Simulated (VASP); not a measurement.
BN, 8 atoms in the cell. It takes space group P2_1/c (No. 14, monoclinic). The conventional cell has a = 2.625 Å, b = 4.423 Å, c = 4.832 Å, α = 90.00°, β = 114.66°, γ = 90.00°. Within 2.0 Å of B (site symmetry 1) lie 4 N at 1.50 to 1.64 Å. Within 2.0 Å of N (site symmetry 1) lie 4 B at 1.50 to 1.64 Å.  This cell differs from its parent crystal: engineering shear strain xz -0.1400, normal strain along z +0.0275.

```yaml
Program: VASP 6.6.1
Task: single point
Functional: PBE
Potentials_or_basis: VASP PAW PBE potentials, release 64 (B, N)
Cutoff: 600 eV
k_mesh: 6 × 6 × 10
Occupations: gaussian, width 0.05 eV
Spin: no spin polarisation
Dipole_correction: no
Further_INCAR_settings: ALGO = Normal; EDIFF = 1e-06; NBANDS = 26
```

Potentials or basis: VASP PAW PBE potentials, release 64 (B, N).

The run is started by

```bash
$ cat potpaw_PBE.64/B/POTCAR potpaw_PBE.64/N/POTCAR > POTCAR
$ mpirun -np 1 vasp_std > vasp.out
```

Hardware: 1 thread of Intel Xeon 8259CL, on a shared host.

Task: Estimate the wall time of this run.

Result: Wall time 3.9 min on 1 thread of Intel Xeon 8259CL, on a shared host, peak memory 0.28 GiB. Counts: scf iterations 13, k points 128.
